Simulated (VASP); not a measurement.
Input of a VASP 6.6.1 run:

The input INCAR:

```
SYSTEM = Ga2PN
ALGO     = Normal         ! electronic algorithm
EDIFF    = 1E-6           ! SCF threshold, eV
ENCUT    = 600            ! plane-wave cutoff, eV
GGA      = PE             ! functional
GGA_COMPAT= .FALSE.      
ISIF     = 2              ! what is computed and relaxed
ISMEAR   = 1              ! smearing method
LASPH    = .TRUE.         ! aspherical terms in the spheres
LCHARG   = .FALSE.        ! write CHGCAR
LREAL    = .FALSE.        ! projectors in reciprocal space
LWAVE    = .FALSE.        ! write WAVECAR
NBANDS   = 26             ! bands
NELM     = 120            ! most SCF steps
PREC     = Accurate       ! precision mode
SIGMA    = 0.5            ! smearing width, eV
```

The input KPOINTS:

```
k-points
0
G
  6 6 6
  0 0 0
```

Contents of POSCAR:

```
Ga2PN
1.0
    1.7612221345      1.0168420734      5.8167776007
   -1.7612221345      1.0168420734      5.8167776007
    0.0000000000     -2.0336841469      5.8167776007
N P Ga
1 1 2
Direct
    0.0007122857      0.0007122857      0.0007122857
    0.5012177282      0.5012177282      0.5012177282
    0.6353887919      0.6353887919      0.6353887919
    0.1126811942      0.1126811942      0.1126811942
```

Potentials or basis: VASP PAW PBE potentials, release 64 (N, P, Ga_d).

The run is started by

```sh
$ cat potpaw_PBE.64/N/POTCAR potpaw_PBE.64/P/POTCAR potpaw_PBE.64/Ga_d/POTCAR > POTCAR
$ mpirun -np 1 vasp_std > vasp.out
```

Problem. Estimate the pressure.

Solution. 3.8 GPa.

Problem. What does it give for the band gap on the k mesh?

Solution. Zero (bands 18 and 19 overlap by 0.05 eV).

Problem. Estimate the largest force.

Solution. 0.110 eV/Å.

Forces in eV/Å, atoms in the order of the input:
```
N    0.000  0.000 -0.110
P    0.000  0.000  0.110
Ga   0.000  0.000  0.033
Ga   0.000  0.000 -0.034
```

Caveat: the cell stands under pressure; semilocal functionals underestimate gaps, and a narrow one can read as zero.

Time and hardware: the PBE single point behind this (4 atoms in its input) took 2.3 min on one MPI rank of Intel Xeon 8481C. The host was shared with other jobs.
